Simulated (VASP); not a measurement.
Set up this calculation in VASP 6.6.1, as the native input.

- Task: relaxation of cell and atoms
- Functional: PBEsol
- Dispersion: D3(BJ)
- Potentials or basis: VASP PAW PBE potentials, release 64 (Bi_d)
- Cutoff: 500 eV
- k mesh: 16 × 16 × 16
- Occupations: gaussian, width 0.1 eV
- Spin: no spin polarisation
- Target pressure: 20.2 GPa
- Dipole correction: no
- Further INCAR settings: ALGO = Normal; EDIFF = 1e-07; IBRION = 2; EDIFFG = -0.002; NSW = 100; ISIF = 3

The structure of Bi lies in POSCAR:

```
Bi
1.0
   -1.9814305318      1.9814305318      1.9814305318
    1.9814305318     -1.9814305318      1.9814305318
    1.9814305318      1.9814305318     -1.9814305318
Bi
1
Direct
    0.0000000000      0.0000000000      0.0000000000
```

This isn't the form of Bi at room conditions, which is rhombohedral.

The input as run:

INCAR

```
SYSTEM = Bi
PREC = Accurate
ENCUT = 500
EDIFF = 1E-7
ISMEAR = 0
SIGMA = 0.1
LREAL = .FALSE.
LASPH = .TRUE.
NELM = 120
ALGO = Normal
ISIF = 3
LWAVE = .FALSE.
LCHARG = .FALSE.
GGA = PS
IVDW = 12
IBRION = 2
NSW = 100
EDIFFG = -0.002
PSTRESS = 202.0
GGA_COMPAT = .FALSE.
NELMIN = 4
```

KPOINTS

```
Automatic mesh
0
G
  16 16 16
  0 0 0
```

Potentials or basis: VASP PAW PBE potentials, release 64 (Bi_d).

Launch:

```console
$ cat potpaw_PBE.64/Bi_d/POTCAR > POTCAR
$ mpirun -np 1 vasp_std > vasp.out
```

Results of the run:

```yaml
Relaxed_volume: 23.66 Å³/atom
Relaxed_cell: a = 3.132 Å, b = 3.132 Å, c = 3.132 Å, α = 109.47°, β = 109.47°, γ = 109.47°
Space_group_after_relaxing_to_0.1_Å: Im-3m (No. 229)
Energy_change_on_relaxing_the_run_minimises_the_enthalpy: +209.4 meV/atom
Ionic_steps: 8
Pressure_after_relaxing: 20.2 GPa
Band_gap_on_the_k_mesh: zero (an odd number of electrons rules out a gap without spin polarisation)
Dispersion_energy_per_atom: -0.697 eV
```

Caveat: the cell is relaxed towards a set pressure, so the run minimises the enthalpy, not the energy; the volume moved by over 15 % at a fixed basis, so the end points are rough; the PAW data sets were made with another functional, which shifts forces and pressure a little; spin-orbit coupling is left out, which moves the levels of the heavy elements.

Wall time 4.5 min on 1 thread of Intel(R) Xeon(R) Processor (Emerald Rapids) (shared host), peak memory 0.22 GiB.
